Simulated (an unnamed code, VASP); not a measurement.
## Two plane-wave programs on Cr

The input INCAR:

```
PREC = Accurate ; ENCUT = 520
EDIFF = 1E-6 ; ISMEAR = 0
SIGMA = 0.15 ; LREAL = False
LASPH = True ; NELM = 100
ALGO = Fast ; ISIF = 2
LWAVE = False ; LCHARG = False
GGA = PE ; NBANDS = 12
```

KPOINTS

```
regular mesh
0
Gamma
  24 24 24
```

Contents of POSCAR:

```
Cr
1.0
   -1.4419500000      1.4635792500      1.4635792500
    1.4419500000     -1.4203207500      1.4203207500
    1.4419500000      1.4203207500     -1.4203207500
Cr
1
Direct
    0.0000000000      0.0000000000      0.0000000000
```

Input for the unnamed code:

```yaml
crystal:
  lattice:
    - [-1.44195, 1.46357925, 1.46357925]
    - [1.44195, -1.42032075, 1.42032075]
    - [1.44195, 1.42032075, -1.42032075]
  atoms:
    - { symbol: Cr, position: [0.0, 0.0, 0.0] }
basis:
  ecutwfc: 420
kpoints:
  mp_grid: { grid: [24, 24, 24] }
hamiltonian:
  xc: pbe
scf:
  occupations: { method: gaussian, width: 0.15 }
output:
  forces: true
  stress: true
  eigenvalues: true
```

Change from the starting cell: strain +0.0300 x Voigt [0, 0, 0, 1, 0, 0], atoms carried along.

Alike in both runs: task single point; functional PBE; k mesh 24 × 24 × 24; occupations gaussian, width 0.15 eV; no spin polarisation.

```csv
,VASP,unnamed code
version,VASP 6.6.1,unnamed code
potentials or method,"VASP PAW PBE potentials, release 64 (Cr_pv)","scalar-relativistic, plane waves, PAW"
plane-wave cutoff (eV),520,420
valence electrons in the cell,12,14
```

|  | VASP | unnamed code | unnamed code less VASP |
| --- | --- | --- | --- |
| gap on the k mesh at the Fermi level (eV) | none | none | - |
| pressure (GPa) | -9.2 | -8.8 | +0.41 |
| traceless stress, the component that is largest in VASP (GPa) | -2.66 | -2.72 | -0.065 |

A gap of «none» marks a metal or a gap that the smearing closes. The functional is the same, so the differences come from potentials, cutoffs and numerics. VASP's potentials hold 12 valence electrons a cell and the unnamed code's 14, so a difference there can come from the potentials and not from the codes.

How long it took:

- unnamed code: 13 s of wall time on 1 thread of an Arm Neoverse V2, started by `dft run input.yaml --threads 1 --pin off --max-ram 2560MiB --backend cpu --events-out ev --progress --plain --runs-dir out`.

Each time is that of a single run on a host shared with other jobs, which can slow it. A time includes anything else that the run computed. The unnamed code was a development build. These times show the scale of the cost.
